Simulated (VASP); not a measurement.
Ba, 1 atom in the cell. The typed cell holds 1 atom: a = 4.282 Å, b = 4.282 Å, c = 3.893 Å, α = 90.00°, β = 90.00°, γ = 120.01°. This isn't the form of Ba at room conditions, which is bcc.

```yaml
Program: VASP 6.6.1
Task: single point
Functional: r2SCAN
Potentials_or_basis: VASP PAW PBE potentials, release 64 (Ba_sv)
Cutoff: 520 eV
k_mesh: 12 × 12 × 8
Occupations: gaussian, width 0.1 eV
Spin: no spin polarisation
Dipole_correction: no
Further_INCAR_settings: ALGO = Normal; EDIFF = 1e-06; NBANDS = 11
```

Potentials or basis: VASP PAW PBE potentials, release 64 (Ba_sv).

Command:

```sh
$ cat potpaw_PBE.64/Ba_sv/POTCAR > POTCAR
$ cp INCAR.step1 INCAR
$ mpirun -np 1 vasp_std > vasp.out
$ cp INCAR.step2 INCAR
$ mpirun -np 1 vasp_std > vasp.out
```

Hardware: 1 thread of Intel(R) Xeon(R) 6975P-C (Granite Rapids), with other jobs on the host.

**Question.** Estimate the wall time of this run.

**Answer.** It took 2.7 min on 1 thread of Intel(R) Xeon(R) 6975P-C (Granite Rapids), with other jobs on the host, peak memory 0.28 GiB. Counts: k points 215.
